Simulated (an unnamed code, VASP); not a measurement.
**LaBe2 in VASP and in the unnamed code**

```xyz
6
Lattice="-2.0601 2.0601 6.8393 2.0601 -2.0601 6.8393 2.0601 2.0601 -6.8393" Properties=species:S:1:pos:R:3 pbc="T T T"
La    0.0000    2.0601    3.4196
La    0.0000    0.0000    0.0000
Be    2.0601    0.0000    2.2500
Be    0.0000    0.0000    8.0089
Be    2.0601    0.0000    4.5893
Be    0.0000    0.0000    5.6696
```

Change from the starting cell: species swapped into the EuSi2 type (I4_1/amd, No. 141).

Alike in both runs: functional PBE; k mesh 10 × 10 × 10; occupations gaussian, width 0.1 eV; no spin polarisation.

The unnamed code relaxed the structure, and its values are those at the end. VASP's run is a single point on that final structure, the one shown.

|  | VASP | unnamed code |
| --- | --- | --- |
| version | VASP 6.6.1 | unnamed code |
| potentials or method | VASP PAW PBE potentials, release 64 (La, Be) | scalar-relativistic, plane waves, PAW |
| plane-wave cutoff (eV) | 520 | 420 |
| valence electrons in the cell | 30 | 30 |

|  | VASP | unnamed code | unnamed code less VASP |
| --- | --- | --- | --- |
| gap on the k mesh at the Fermi level (eV) | none | none | - |
| pressure (GPa) | 0.0 | 0.0 | 0.00 |

A gap of «none» marks a metal or a gap that the smearing closes. With one functional, cell and mesh, what is left measures potentials, basis and numerics.

Spin-orbit coupling is off throughout.

How long it took:

|  | VASP | unnamed code |
| --- | --- | --- |
| wall time | not given | 123 s |
| run on | 1 core | 1 thread |
| processor | Intel Xeon 6975P-C (Granite Rapids) | Intel Xeon at 2.7 GHz |
| launch command | `mpirun -np 1 vasp_std > vasp.out` | `dft run input.yaml --threads 1 --pin off --max-ram 2560MiB --backend cpu --events-out ev --progress --plain --runs-dir out` |

Each time is that of a single run on a host shared with other jobs, which can slow it. The unnamed code's time covers its whole relaxation, of 6 steps. The unnamed code was a development build.
